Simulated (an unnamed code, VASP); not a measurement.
**One calculation of LuF, two programs**

```
CELL_PARAMETERS angstrom
-1.66221 1.66221 6.50304
1.66221 -1.66221 6.50304
1.66221 1.66221 -6.50304
ATOMIC_POSITIONS crystal
Lu 0.11959 0.11959 0.00000
Lu 0.88041 0.88041 0.00000
F 0.30055 0.30055 0.00000
F 0.69945 0.69945 0.00000
```

Change from the starting cell: species swapped into the HgF type (I4/mmm, No. 139).

Alike in both runs: functional PBE; k mesh 8 × 8 × 8; occupations gaussian, width 0.2 eV; no spin polarisation.

The unnamed code relaxed the structure, and its values are those at the end. VASP's run is a single point on that final structure, the one shown.

|  | VASP | unnamed code |
| --- | --- | --- |
| version | VASP 6.6.1 | unnamed code |
| potentials or method | VASP PAW PBE potentials, release 64 (Lu, F) | scalar-relativistic, plane waves, PAW |
| plane-wave cutoff (eV) | 520 | 420 |
| valence electrons in the cell | 64 | 64 |

The unnamed code gave:

| Quantity | Value |
| --- | --- |
| gap on the k mesh at the Fermi level (eV) | none |
| pressure (GPa) | 0.2 |
| rms of the force components (eV/Å) | 0.018 |

Task: Which values does VASP return?

Result: gap on the k mesh at the Fermi level (eV): none; pressure (GPa): 0.3; rms of the force components (eV/Å): 0.032.

A gap of «none» marks a metal or a gap that the smearing closes. With one functional, cell and mesh, what is left measures potentials, basis and numerics.

Neither program's run includes spin-orbit coupling.

Run times:

|  | unnamed code | VASP |
| --- | --- | --- |
| wall time | 258 s | not given |
| run on | 1 thread | 1 core |
| processor | Intel Xeon at 2.5 GHz (Skylake/Cascade Lake) | AMD EPYC 9R45 (Zen 5) |
| launch command | `dft run input.yaml --threads 1 --pin off --max-ram 2560MiB --backend cpu --events-out ev --progress --plain --runs-dir out` | `mpirun -np 1 vasp_std > vasp.out` |

Each time is that of a single run on a shared host, so it is rough. The unnamed code's time covers its whole relaxation, of 10 steps. The unnamed code was a development build. These times show the scale of the cost.
